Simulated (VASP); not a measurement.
Write the native input for VASP 6.6.1 that does the following.

```yaml
Task: single point
Functional: PBE
Potentials_or_basis: VASP PAW PBE potentials, release 64 (Ti_sv)
Cutoff: 500 eV
k_mesh: 7 × 7 × 4
Occupations: fermi-dirac, width 0.1 eV
Spin: no spin polarisation
Dipole_correction: no
Further_INCAR_settings: ALGO = Normal; EDIFF = 1e-06; NBANDS = 19
```

The structure of Ti lies in POSCAR:

```
Ti
1.0
    2.8805060000      0.0000000000      0.0000000000
   -1.4402530000      2.4945960000      0.0000000000
    0.0000000000      0.0000000000      4.6251240000
Ti
2
Direct
    0.3333000000      0.6667000000      0.2500000000
    0.6666000000      0.3333000000      0.7500000000
```

The input as run:

INCAR

```
  ALGO = Normal
  EDIFF = 1E-6
  ENCUT = 500
  GGA = PE
  GGA_COMPAT = F
  ISIF = 2
  ISMEAR = -1
  LASPH = T
  LCHARG = F
  LREAL = F
  LWAVE = F
  NBANDS = 19
  NELM = 120
  PREC = Accurate
  SIGMA = 0.1
```

KPOINTS

```
k-points
0
Gamma
  7 7 4
```

Potentials or basis: VASP PAW PBE potentials, release 64 (Ti_sv).

The run is started by

```sh
$ cat potpaw_PBE.64/Ti_sv/POTCAR > POTCAR
$ mpirun -np 1 vasp_std > vasp.out
```

Results of the run:

```json
{
  "Pressure": "5.3 GPa",
  "Band gap on the k mesh": "zero (bands 12 and 13 overlap by 1.02 eV)"
}
```

Caveat: the cell stands under pressure.

It took 21 s on 1 thread of Intel Xeon 8481C (shared host), peak memory 0.16 GiB.
